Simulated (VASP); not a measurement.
# Sb (Pm-3m) in VASP: notebook, part 2 of 2

VASP 6.6.1. The steps go on from the part before.

## (3) Relaxation of cell and atoms, LDA

INCAR

```
SYSTEM = Sb
  PREC = Accurate
  ENCUT = 500
  EDIFF = 1E-7
  ISMEAR = -1
  SIGMA = 0.15
  LREAL = .FALSE.
  LASPH = .TRUE.
  NELM = 120
  ALGO = Normal
  ISIF = 3
  LWAVE = .FALSE.
  LCHARG = .FALSE.
  GGA = CA
  IBRION = 2
  NSW = 80
  EDIFFG = -0.001
  GGA_COMPAT = .FALSE.
  NELMIN = 4
```

KPOINTS

```
regular mesh
0
G
  10 10 10
  0 0 0
```

POSCAR

```
Sb
1.0
    3.0384785708      0.0000000000      0.0000000000
    0.0000000000      3.0384785708      0.0000000000
    0.0000000000      0.0000000000      3.0384785708
Sb
1
Direct
    0.0000000000      0.0000000000      0.0000000000
```

Potentials or basis: VASP PAW LDA potentials, release 64 (Sb).

Command:

```bash
> cat potpaw_LDA.64/Sb/POTCAR > POTCAR
> mpirun -np 1 vasp_std > vasp.out
```

OUTCAR:

```text
SYSTEM = Sb
   PREC = Accurate
   ENCUT = 500
   EDIFF = 1E-7
   ISMEAR = -1
   LREAL = .FALSE.
   LASPH = .TRUE.
   NELM = 120
   ISIF = 3
   GGA = CA
   IBRION = 2
   NSW = 80
   EDIFFG = -0.001
   NELMIN = 4

 ion  position               nearest neighbor table
   1  0.000  0.000  0.000-

  LATTYP: Found a simple cubic cell.
 ALAT       =     3.0384785708

  Lattice vectors:

 A1 = (   3.0384785708,   0.0000000000,   0.0000000000)
 A2 = (   0.0000000000,   3.0384785708,   0.0000000000)
 A3 = (   0.0000000000,   0.0000000000,   3.0384785708)

Analysis of symmetry for initial positions (statically):
=====================================================================
 Subroutine PRICEL returns:
 Original cell was already a primitive cell.

 Routine SETGRP: Setting up the symmetry group for a
 simple cubic supercell.

 Subroutine GETGRP returns: Found 48 space group operations
 (whereof 48 operations were pure point group operations)
 out of a pool of 48 trial point group operations.

The static configuration has the point symmetry O_h .

Analysis of symmetry for dynamics (positions and initial velocities):
[... 166 lines left out ...]
  Total        0.0580803      0.0580803      0.0580803     -0.0000000     -0.0000000     -0.0000000
  in kB        3.3171959      3.3171959      3.3171959     -0.0000000     -0.0000000     -0.0000000
  external PRESSURE =       3.3171959 kB  Pullay stress =       0.0000000 kB
[... 57 lines left out ...]
--------------------------------------- Ionic step        3  -------------------------------------------

 number of electron       4.9999999 magnetization

 Free energy of the ion-electron system (eV)
  ---------------------------------------------------
  ext. energy  EPLUGINS =         0.00000000
  ---------------------------------------------------
  free energy    TOTEN  =        -4.81776252 eV

  energy without entropy =       -4.78833324  energy(sigma->0) =       -4.80304788

 E-fermi :   7.6487     XC(G=0): -10.0371

 val. band max:        7.5587266237   @ k =   0.5000   0.3000   0.3000
 cond. band min:       7.6570723402   @ k =   0.2000   0.2000   0.0000
 fundamental gap:      0.0983457165
 Fermi energy:         7.6487227448

 k-point     1 :       0.0000    0.0000    0.0000
  band No.  band energies     occupation
      1      -5.1136      2.00000
      2      11.1077      0.00000
      3      11.1077      0.00000
      4      11.1077      0.00000
      5      14.6851      0.00000
      6      14.6851      0.00000
[... 199 lines left out ...]
 k-point    24 :       0.3000    0.1000    0.1000
  band No.  band energies     occupation
      1      -3.4890      2.00000
      2       4.7638      2.00000
      3      10.6649      0.00000
      4      10.9984      0.00000
      5      17.6258      0.00000
      6      17.7235      0.00000

 [... further k-points ...]

------------------------ aborting loop because EDIFF is reached ----------------------------------------

  FORCE on cell =-STRESS in cart. coord.  units (eV):
  Direction    XX          YY          ZZ          XY          YZ          ZX
  --------------------------------------------------------------------------------------
  -------------------------------------------------------------------------------------
  Total       -0.0001024     -0.0001024     -0.0001024      0.0000000      0.0000000     -0.0000000
  in kB       -0.0058217     -0.0058217     -0.0058217      0.0000000      0.0000000     -0.0000000
  external PRESSURE =      -0.0058217 kB  Pullay stress =       0.0000000 kB
[... 16 lines left out ...]
  FREE ENERGIE OF THE ION-ELECTRON SYSTEM (eV)
  ---------------------------------------------------
  free  energy   TOTEN  =        -4.8177625223 eV

  energy  without entropy=       -4.7883332401  energy(sigma->0) =       -4.80304788

 reached required accuracy - stopping structural energy minimisation
```

CONTCAR:

```text
Sb
   1.00000000000000
     3.0433901840238566   -0.0000000000000000   -0.0000000000000000
    -0.0000000000000000    3.0433901840238566   -0.0000000000000000
     0.0000000000000000   -0.0000000000000000    3.0433901840238566
  Sb
     1
Direct
     0.0000000000000000    0.0000000000000000    0.0000000000000000

  0.00000000E+00  0.00000000E+00  0.00000000E+00
```

It took 8.7 s on 1 thread of Intel Xeon 8481C, shared host; peak memory 0.13 GiB.

What came out:

| Quantity | Value |
| --- | --- |
| Free energy | -4.8178 eV |
| Relaxed volume | 28.19 Å³/atom |
| Relaxed cell | a = 3.043 Å, b = 3.043 Å, c = 3.043 Å, α = 90.00°, β = 90.00°, γ = 90.00° |
| Space group after relaxing (to 0.1 Å) | Pm-3m (No. 221) |
| Energy gained by relaxing | 0.1 meV/atom |
| Ionic steps | 3 |
| Pressure after relaxing | 0.0 GPa |
| Band gap on the k mesh | zero (an odd number of electrons rules out a gap without spin polarisation) |

Step by step:
```csv
step,energy change (eV),largest force (eV/Å),pressure (GPa),volume (Å³)
1,0.0000,0.0000,0.33,28.05
2,-0.0001,0.0000,-0.24,28.29
3,-0.0001,0.0000,0.00,28.19
```

Final structure:
```cif
data_structure
_symmetry_space_group_name_H-M 'P 1'
_symmetry_Int_Tables_number 1
_cell_length_a 3.0434
_cell_length_b 3.0434
_cell_length_c 3.0434
_cell_angle_alpha 90.000
_cell_angle_beta 90.000
_cell_angle_gamma 90.000
_cell_volume 28.19
loop_
_atom_site_label
_atom_site_type_symbol
_atom_site_fract_x
_atom_site_fract_y
_atom_site_fract_z
_atom_site_occupancy
Sb1 Sb 0.00000 0.00000 0.00000 1
```

Levels at points of the mesh, in eV from the Fermi level:
```tsv
k point	band 1	band 2	band 3	band 4	band 5	band 6
(0.00, 0.00, 0.00)	-12.76	3.46	3.46	3.46	7.04	7.04
(0.50, 0.00, 0.00)	-10.14	-5.87	5.63	5.63	9.10	10.80
(0.50, 0.50, 0.00)	-7.35	-3.69	-3.69	2.08	7.87	12.95
(0.50, 0.50, 0.50)	-4.21	-1.64	-1.64	-1.64	4.86	4.86
```

Caveat: spin-orbit coupling is left out, which moves the levels of the heavy elements; an odd number of electrons without spin polarisation forces a metal; a magnetic or distorted state may lie lower.

## (4) Single point, LDA

INCAR

```
SYSTEM = Sb
PREC     = Accurate       ! precision mode
ENCUT    = 500            ! plane-wave cutoff, eV
EDIFF    = 1E-6           ! SCF threshold, eV
ISMEAR   = 0              ! smearing method
SIGMA    = 0.1            ! smearing width, eV
LREAL    = .FALSE.        ! projectors in reciprocal space
LASPH    = .TRUE.         ! aspherical terms in the spheres
NELM     = 120            ! most SCF steps
ALGO     = Normal         ! electronic algorithm
ISIF     = 2              ! what is computed and relaxed
LWAVE    = .FALSE.        ! write WAVECAR
LCHARG   = .FALSE.        ! write CHGCAR
GGA      = CA             ! functional
NBANDS   = 8              ! bands
GGA_COMPAT= .FALSE.
```

KPOINTS

```
Automatic mesh
0
G
  10 10 10
  0 0 0
```

POSCAR is that of step 3.

Command:

```bash
> cat potpaw_LDA.64/Sb/POTCAR > POTCAR
> mpirun -np 1 vasp_std > vasp.out
```

Wall time 3.7 s (1 thread of Intel Xeon 8481C, shared host); peak memory 0.13 GiB.

It converged, with:

```yaml
Free_energy: -4.8051 eV
Pressure: 0.2 GPa
Band_gap_on_the_k_mesh: zero (an odd number of electrons rules out a gap without spin polarisation)
```

Levels at points of the mesh, in eV from the Fermi level:
```csv
k point,band 1,band 2,band 3,band 4,band 5,band 6
"(0.00, 0.00, 0.00)",-12.80,3.47,3.47,3.47,7.04,7.04
"(0.50, 0.00, 0.00)",-10.16,-5.90,5.66,5.66,9.11,10.82
"(0.50, 0.50, 0.00)",-7.35,-3.71,-3.71,2.06,7.92,12.99
"(0.50, 0.50, 0.50)",-4.18,-1.65,-1.65,-1.65,4.85,4.85
```

Caveat: spin-orbit coupling is left out, which moves the levels of the heavy elements; an odd number of electrons without spin polarisation forces a metal; a magnetic or distorted state may lie lower.

## (5) Overview

```csv
task,cell,smearing,gap on the mesh (eV),pressure (GPa)
single point,"a = 3.040 Å, 1 atom",fermi-dirac 0.15 eV,none,0.2
relaxation of cell and atoms,"relaxed from a = 3.038 Å, 1 atom",fermi-dirac 0.15 eV,none,0.0
single point,"a = 3.038 Å, 1 atom",gaussian 0.1 eV,none,0.2
```

Alike in all rows: level LDA; potentials or basis VASP PAW LDA potentials, release 64 (Sb); no spin polarisation; k mesh 10 × 10 × 10; cutoff (eV) 500.

Caveats: spin-orbit coupling is left out, which moves the levels of the heavy elements; an odd number of electrons without spin polarisation forces a metal; a magnetic or distorted state may lie lower.

Total energies depend on the potentials used, so only differences within one code and one set of settings carry meaning.

The gap in the log of VASP goes by the Fermi energy; the results here count the filled bands.